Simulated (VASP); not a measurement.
# BN (an interface model) in VASP: further runs

The runs below take BN (an interface model) through single point, with PBE.

Program: VASP 6.6.1. These are calculated values, not measurements. Logs are shortened: lines on timing, memory, paths and dates and some standing lists are left out, and cuts for length are marked.

## (1) The cell of the first run

The cell holds layers of an interface, 12 atoms: a = 2.563 Å, b = 2.563 Å, c = 12.554 Å, α = 90.00°, β = 90.00°, γ = 120.00°.

## (2) Single point, PBE

Contents of INCAR:

```
SYSTEM = BN
PREC = Accurate
ENCUT = 520
EDIFF = 1E-6
ISMEAR = 0
SIGMA = 0.03
LREAL = .False.
LASPH = .True.
NELM = 120
ALGO = Normal
ISIF = 2
LWAVE = .False.
LCHARG = .False.
GGA = PE
NBANDS = 36
GGA_COMPAT = .False.
```

Contents of KPOINTS:

```
Automatic mesh
0
Gamma
  12 12 4
  0 0 0
```

Contents of POSCAR:

```
BN
1.0
    2.5625923802      0.0000000000      0.0000000000
   -1.2812961399      2.2192700907      0.0000000000
    0.0000000000      0.0000000000     12.5540885766
B N
6 6
Direct
    0.0000000000      0.0000000000      0.0000000000
    0.3333330000      0.6666670000      0.1666666134
    0.6666670000      0.3333330000      0.3333333067
    0.0000000000      0.0000000000      0.4999999200
    0.6666670000      0.3333330000      0.6666666134
    0.3333330000      0.6666670000      0.8333332267
    0.0000000000      0.0000000000      0.1250000000
    0.3333330000      0.6666670000      0.2916666134
    0.6666670000      0.3333330000      0.4583333067
    0.0000000000      0.0000000000      0.6249999200
    0.6666670000      0.3333330000      0.7916666134
    0.3333330000      0.6666670000      0.9583332267
```

Potentials or basis: VASP PAW PBE potentials, release 64 (B, N).

Command:

```
> cat potpaw_PBE.64/B/POTCAR potpaw_PBE.64/N/POTCAR > POTCAR
> mpirun -np 1 vasp_std > vasp.out
```

OUTCAR:

```text
SYSTEM = BN
   PREC = Accurate
   ENCUT = 520
   EDIFF = 1E-6
   ISMEAR = 0
   LREAL = .False.
   LASPH = .True.
   NELM = 120
   ISIF = 2
   GGA = PE

 ion  position               nearest neighbor table
   1  0.000  0.000  0.000-  12 1.57   7 1.57  12 1.57  12 1.57
   2  0.333  0.667  0.167-   7 1.57   8 1.57   7 1.57   7 1.57
   3  0.667  0.333  0.333-   8 1.57   8 1.57   9 1.57   8 1.57
   4  0.000  0.000  0.500-   9 1.57  10 1.57   9 1.57   9 1.57
   5  0.667  0.333  0.667-  10 1.57  11 1.57  10 1.57  10 1.57
   6  0.333  0.667  0.833-  11 1.57  11 1.57  12 1.57  11 1.57
   7  0.000  0.000  0.125-   2 1.57   1 1.57   2 1.57   2 1.57
   8  0.333  0.667  0.292-   3 1.57   3 1.57   2 1.57   3 1.57
   9  0.667  0.333  0.458-   4 1.57   3 1.57   4 1.57   4 1.57
  10  0.000  0.000  0.625-   5 1.57   4 1.57   5 1.57   5 1.57
  11  0.667  0.333  0.792-   6 1.57   6 1.57   5 1.57   6 1.57
  12  0.333  0.667  0.958-   1 1.57   6 1.57   1 1.57   1 1.57

  LATTYP: Found a hexagonal cell.
 ALAT       =     2.5625923802
 C/A-ratio  =     4.8989799055

  Lattice vectors:

 A1 = (   2.5625923802,   0.0000000000,   0.0000000000)
 A2 = (  -1.2812961399,   2.2192700907,   0.0000000000)
 A3 = (   0.0000000000,   0.0000000000,  12.5540885766)

Analysis of symmetry for initial positions (statically):
=====================================================================
 Subroutine PRICEL returns:
 Original cell was already a primitive cell.

 Routine SETGRP: Setting up the symmetry group for a
 hexagonal supercell.

 Subroutine GETGRP returns: Found 12 space group operations
 (whereof  6 operations were pure point group operations)
 out of a pool of 24 trial point group operations.

The static configuration has the point symmetry C_3v.
 The point group associated with its full space group is C_6v.

Analysis of symmetry for dynamics (positions and initial velocities):
=====================================================================
 Subroutine PRICEL returns:
 Original cell was already a primitive cell.

 Routine SETGRP: Setting up the symmetry group for a
 hexagonal supercell.

 Subroutine GETGRP returns: Found 12 space group operations
 (whereof  6 operations were pure point group operations)
 out of a pool of 24 trial point group operations.

The dynamic configuration has the point symmetry C_3v.
 The point group associated with its full space group is C_6v.

 Subroutine INISYM returns: Found 12 space group operations
 (whereof  6 operations are pure point group operations),
 and found     1 'primitive' translations

----------------------------------------------------------------------------------------

                                     Primitive cell

  volume of cell :      71.3962

  direct lattice vectors                    reciprocal lattice vectors
     2.562592380  0.000000000  0.000000000     0.390229834  0.225299292  0.000000000
    -1.281296140  2.219270091  0.000000000     0.000000000  0.450598602  0.000000000
     0.000000000  0.000000000 12.554088577     0.000000000  0.000000000  0.079655325

  length of vectors
     2.562592380  2.562592346 12.554088577     0.450598596  0.450598602  0.079655325

  position of ions in fractional coordinates (direct lattice)
     0.000000000  0.000000000  0.000000000
     0.333333000  0.666667000  0.166666613
     0.666667000  0.333333000  0.333333307
     0.000000000  0.000000000  0.499999920
     0.666667000  0.333333000  0.666666613
     0.333333000  0.666667000  0.833333227
     0.000000000  0.000000000  0.125000000
     0.333333000  0.666667000  0.291666613
     0.666667000  0.333333000  0.458333307
     0.000000000  0.000000000  0.624999920
     0.666667000  0.333333000  0.791666613
     0.333333000  0.666667000  0.958333227

  ion indices of the primitive-cell ions
   primitive index   ion index
                 1           1
                 2           2
                 3           3
                 4           4
                 5           5
                 6           6
                 7           7
                 8           8
                 9           9
                10          10
                11          11
                12          12

----------------------------------------------------------------------------------------

 KPOINTS: Automatic mesh

Automatic generation of k-mesh.
 Grid dimensions read from file:
 generate k-points for:   12   12    4

 Generating k-lattice:

  Cartesian coordinates                     Fractional coordinates (reciprocal lattice)
     0.032519153  0.018774941  0.000000000     0.083333333  0.000000000  0.000000000
     0.000000000  0.037549883  0.000000000     0.000000000  0.083333333  0.000000000
     0.000000000  0.000000000  0.019913831     0.000000000  0.000000000  0.250000000

  Length of vectors
     0.037549883  0.037549883  0.019913831

  Shift w.r.t. Gamma in fractional coordinates (k-lattice)
     0.000000000  0.000000000  0.000000000

 Subroutine IBZKPT returns following result:
 ===========================================

 Found     57 irreducible k-points:

 Following reciprocal coordinates:
            Coordinates               Weight
  0.000000  0.000000  0.000000      1.000000
  0.083333 -0.000000  0.000000      6.000000
  0.166667  0.000000  0.000000      6.000000
  0.250000 -0.000000  0.000000      6.000000
  0.333333  0.000000  0.000000      6.000000
  0.416667  0.000000  0.000000      6.000000
[... 16 lines left out ...]
  0.250000 -0.000000  0.250000     12.000000
  0.333333  0.000000  0.250000     12.000000
 [... further k-points ...]
   k-points           NKPTS =     57   k-points in BZ     NKDIM =     57   number of bands    NBANDS=     36
   number of dos      NEDOS =    301   number of ions     NIONS =     12
   total plane-waves  NPLWV =  38400
   dimension x,y,z NGX =    20 NGY =   20 NGZ =   96
   dimension x,y,z NGXF=    40 NGYF=   40 NGZF=  192
   ions per type =               6   6
   NGX,Y,Z   is equivalent  to a cutoff of  12.97, 12.97, 12.71 a.u.
   NGXF,Y,Z  is equivalent  to a cutoff of  25.95, 25.95, 25.43 a.u.
 SYSTEM =  BN
   PREC   = accura    normal or accurate (medium, high low for compatibility)
   ISTART =      0    job   : 0-new  1-cont  2-samecut
   ICHARG =      2    charge: 1-file 2-atom 10-const
   ISPIN  =      1    spin polarized calculation?
   LNONCOLLINEAR =      F non collinear calculations
   LSORBIT =      F    spin-orbit coupling
   LASPH  =      T    aspherical Exc in radial PAW
   ENCUT  =  520.0 eV  38.22 Ry    6.18 a.u.   4.76  4.76 23.34*2*pi/ulx,y,z
   NELM   =    120;   NELMIN=  2; NELMDL= -5     # of ELM steps
   EDIFF  = 0.1E-05   stopping-criterion for ELM
   LREAL  =      F    real-space projection
   EDIFFG = 0.1E-04   stopping-criterion for IOM
   NSW    =      0    number of steps for IOM
   IBRION =     -1    ionic relax: 0-MD 1-quasi-New 2-CG
   NFREE  =      0    steps in history (QN), initial steepest desc. (CG)
   ISIF   =      2    stress and relaxation
   ISYM   =      2    0-nonsym 1-usesym 2-fastsym
   POTIM  = 0.5000    time-step for ionic-motion
   TEBEG  =    0.0;   TEEND  =   0.0 temperature during run
   PSTRESS=    0.0 pullay stress
   NELECT =      48.0000    total number of electrons
   NUPDOWN=      -1.0000    fix difference up-down
   EMIN   =  10.00;   EMAX   =-10.00  energy-range for DOS
   EFERMI =   0.00;   METHOD = LEGACY
   ISMEAR =     0;   SIGMA  =   0.03  broadening in eV -4-tet -1-fermi 0-gaus
   EFERMI_NEDOS =   21; number of points for ismear=-14 and -15
   IALGO  =     38    algorithm
   IMIX   =      4    mixing-type and parameters
     AMIX     =   0.40;   BMIX     =  1.00
     AMIX_MAG =   1.60;   BMIX_MAG =  1.00
  volume/ion in A,a.u.               =       5.95        40.15
  Fermi-wavevector in a.u.,A,eV,Ry     =   1.434158  2.710165 27.984581  2.056809
  Thomas-Fermi vector in A             =   2.553597
   LORBIT       =      0    0 simple, 1 ext, 2 COOP (PROOUT), +10 PAW based schemes
   GGA     = PE    functional components
   LHFCALC =     F    Hartree Fock is set to
   AEXX    =    0.0000 exact exchange contribution
   IVDW    =     0    specifies the selected vdW correction
   LEPSILON=     F    determine dielectric tensor
   LRPA    =     F    only Hartree local field effects (RPA)
 non-spin polarized calculation
 Gauss-broadening in eV      SIGMA  =   0.03
  energy-cutoff  :      520.00
  volume of cell :       71.40
 maximum number of plane-waves:      1938
 NGX is ok and might be reduce to    20
   NGX =  9   NGY =  9   NGZ = 47

 number of electron      47.9999993 magnetization

 Free energy of the ion-electron system (eV)
  ---------------------------------------------------
  ext. energy  EPLUGINS =         0.00000000
  ---------------------------------------------------
  free energy    TOTEN  =      -104.64379153 eV

  energy without entropy =     -104.64379153  energy(sigma->0) =     -104.64379153

 E-fermi :   7.5898     XC(G=0): -12.7825

 val. band max:        7.3561358037   @ k =   0.0000   0.0000   0.0000
 cond. band min:      12.5529328633   @ k =   0.5000  -0.0000   0.0000
 fundamental gap:      5.1967970597
 Fermi energy:         7.5897685274

 k-point     1 :       0.0000    0.0000    0.0000
  band No.  band energies     occupation
      1     -12.8427      2.00000
      2     -12.1920      2.00000
      3     -12.1597      2.00000
      4     -10.3298      2.00000
      5     -10.3120      2.00000
      6      -8.6438      2.00000
[... 28 lines left out ...]
     35      17.1549      0.00000
     36      17.2194      0.00000

 k-point     2 :       0.0833   -0.0000    0.0000
  band No.  band energies     occupation
      1     -12.6935      2.00000
      2     -12.0462      2.00000
      3     -12.0135      2.00000
      4     -10.1964      2.00000
      5     -10.1782      2.00000
      6      -8.5322      2.00000
[... 28 lines left out ...]
     35      17.4790      0.00000
     36      17.6434      0.00000

 k-point     3 :       0.1667    0.0000    0.0000
  band No.  band energies     occupation
      1     -12.2506      2.00000
      2     -11.6147      2.00000
      3     -11.5806      2.00000
      4      -9.8067      2.00000
      5      -9.7869      2.00000
      6      -8.2140      2.00000
[... 28 lines left out ...]
     35      18.1787      0.00000
     36      18.5007      0.00000

 k-point     4 :       0.2500   -0.0000    0.0000
  band No.  band energies     occupation
      1     -11.5310      2.00000
      2     -10.9184      2.00000
      3     -10.8819      2.00000
      4      -9.1985      2.00000
      5      -9.1760      2.00000
      6      -7.7529      2.00000
[... 28 lines left out ...]
     35      18.8882      0.00000
     36      19.1585      0.00000

 k-point     5 :       0.3333    0.0000    0.0000
  band No.  band energies     occupation
      1     -10.5753      2.00000
      2     -10.0099      2.00000
      3      -9.9692      2.00000
      4      -8.4725      2.00000
      5      -8.4482      2.00000
      6      -7.3129      2.00000
[... 655 lines left out ...]
 k-point    22 :       0.1667    0.0000    0.2500
  band No.  band energies     occupation
      1     -12.2093      2.00000
      2     -11.8814      2.00000
      3     -11.2390      2.00000
      4     -10.3260      2.00000
      5      -9.2532      2.00000
      6      -8.3621      2.00000
[... 28 lines left out ...]
     35      18.3749      0.00000
     36      18.5708      0.00000

 k-point    23 :       0.2500   -0.0000    0.2500
  band No.  band energies     occupation
      1     -11.4910      2.00000
      2     -11.1739      2.00000
      3     -10.5553      2.00000
      4      -9.6852      2.00000
      5      -8.6831      2.00000
      6      -7.8816      2.00000
[... 28 lines left out ...]
     35      18.9107      0.00000
     36      19.1248      0.00000

 k-point    24 :       0.3333    0.0000    0.2500
  band No.  band energies     occupation
      1     -10.5380      2.00000
      2     -10.2429      2.00000
      3      -9.6732      2.00000
      4      -8.8927      2.00000
      5      -8.0372      2.00000
      6      -7.4076      2.00000
[... 28 lines left out ...]
     35      18.8252      0.00000
     36      19.0071      0.00000

 [... further k-points ...]

------------------------ aborting loop because EDIFF is reached ----------------------------------------

  FORCE on cell =-STRESS in cart. coord.  units (eV):
  Direction    XX          YY          ZZ          XY          YZ          ZX
  --------------------------------------------------------------------------------------
  -------------------------------------------------------------------------------------
  Total       -0.2607043     -0.2607043      1.4910774     -0.0000000      0.0000000      0.0000000
  in kB       -5.8503771     -5.8503770     33.4607671     -0.0000001      0.0000000      0.0000000
  external PRESSURE =       7.2533377 kB  Pullay stress =       0.0000000 kB

 VOLUME and BASIS-vectors are now :
 -----------------------------------------------------------------------------
  energy-cutoff  :      520.00
  volume of cell :       71.40
      direct lattice vectors                 reciprocal lattice vectors
     2.562592380  0.000000000  0.000000000     0.390229834  0.225299292  0.000000000
    -1.281296140  2.219270091  0.000000000     0.000000000  0.450598602  0.000000000
     0.000000000  0.000000000 12.554088577     0.000000000  0.000000000  0.079655325

 POSITION                                       TOTAL-FORCE (eV/Angst)
 -----------------------------------------------------------------------------------
      0.00000      0.00000      0.00000         0.000000      0.000000     -0.108463
     -0.00000      1.47951      2.09235        -0.000000      0.000000      0.134059
      1.28130      0.73976      4.18470        -0.000000      0.000000     -0.013404
      0.00000      0.00000      6.27704        -0.000000     -0.000000     -0.108463
      1.28130      0.73976      8.36939        -0.000000     -0.000000      0.134059
     -0.00000      1.47951     10.46174         0.000000     -0.000000     -0.013404
      0.00000      0.00000      1.56926         0.000000      0.000000      0.175299
     -0.00000      1.47951      3.66161         0.000000     -0.000000     -0.004848
      1.28130      0.73976      5.75396        -0.000000     -0.000000     -0.182643
      0.00000      0.00000      7.84630        -0.000000      0.000000      0.175299
      1.28130      0.73976      9.93865        -0.000000      0.000000     -0.004848
     -0.00000      1.47951     12.03100        -0.000000      0.000000     -0.182643
 -----------------------------------------------------------------------------------
    total drift:                                0.000000      0.000000     -0.000014

  FREE ENERGIE OF THE ION-ELECTRON SYSTEM (eV)
  ---------------------------------------------------
  free  energy   TOTEN  =      -104.6437915268 eV

  energy  without entropy=     -104.6437915268  energy(sigma->0) =     -104.64379153
```

Run time: 3.8 min. Hardware: 1 thread of Intel Xeon 8259CL, shared host; peak memory 0.24 GiB.

What came out:

| Item | Value |
| --- | --- |
| Free energy | -104.6438 eV |
| Pressure | 0.7 GPa |
| Largest force | 0.183 eV/Å |
| Band gap on the k mesh | 5.20 eV (least direct gap 7.16 eV) |

Forces on the atoms (eV/Å):
```
B    0.000  0.000 -0.108
B    0.000  0.000  0.134
B    0.000  0.000 -0.013
B    0.000  0.000 -0.108
B    0.000  0.000  0.134
B    0.000  0.000 -0.013
N    0.000  0.000  0.175
N    0.000  0.000 -0.005
N    0.000  0.000 -0.183
N    0.000  0.000  0.175
N    0.000  0.000 -0.005
N    0.000  0.000 -0.183
```

Levels at points of the mesh, in eV from the valence-band top:
```
           k point  band 20  band 21  band 22  band 23  band 24  band 25  band 26  band 27  band 28  band 29
(0.00, 0.00, 0.00)    -0.58    -0.58    -0.07     0.00     0.00     8.58     8.58     8.85     9.06     9.23
(0.50, 0.00, 0.00)    -3.16    -2.91    -2.90    -2.54    -1.97     5.20     5.54     6.91     7.57     8.79
(0.00, 0.00, 0.50)    -0.96    -0.18    -0.18    -0.18    -0.18     8.82     8.82     8.82     8.82     8.99
(0.50, 0.00, 0.50)    -3.67    -2.68    -2.68    -2.24    -2.24     5.33     5.33     7.17     7.17     9.19
```

(Part 1 of 2 ends here.)
